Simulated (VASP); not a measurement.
TaSi6O16 (a cell with a defect), 23 atoms in the cell. The cell holds a defect, 23 atoms: a = 8.726 Å, b = 8.726 Å, c = 7.186 Å, α = 65.69°, β = 65.69°, γ = 48.63°. 

- Program: VASP 6.6.1
- Task: single point
- Functional: PBE
- Potentials or basis: VASP PAW PBE potentials, release 64 (Si, Ta_pv, O)
- Cutoff: 520 eV
- k mesh: 1 × 1 × 1, shifted
- Occupations: fermi-dirac, width 0.01 eV
- Spin: no spin polarisation
- Dipole correction: no
- Charge: -3
- Further INCAR settings: ALGO = Normal; EDIFF = 1e-06; NBANDS = 82; NELECT = 134.0

Potentials or basis: VASP PAW PBE potentials, release 64 (Si, Ta_pv, O).

Run with:

```bash
$ cat potpaw_PBE.64/Si/POTCAR potpaw_PBE.64/Ta_pv/POTCAR potpaw_PBE.64/O/POTCAR > POTCAR
$ mpirun -np 1 vasp_std > vasp.out
```

Hardware: 1 thread of Intel(R) Xeon(R) Processor (Emerald Rapids) (shared host).

**Question.** How long does it take, and how much memory?

**Answer.** Wall time 4.6 min on 1 thread of Intel(R) Xeon(R) Processor (Emerald Rapids), with other jobs on the host, peak memory 0.62 GiB. Counts: scf iterations 17, k points 4.
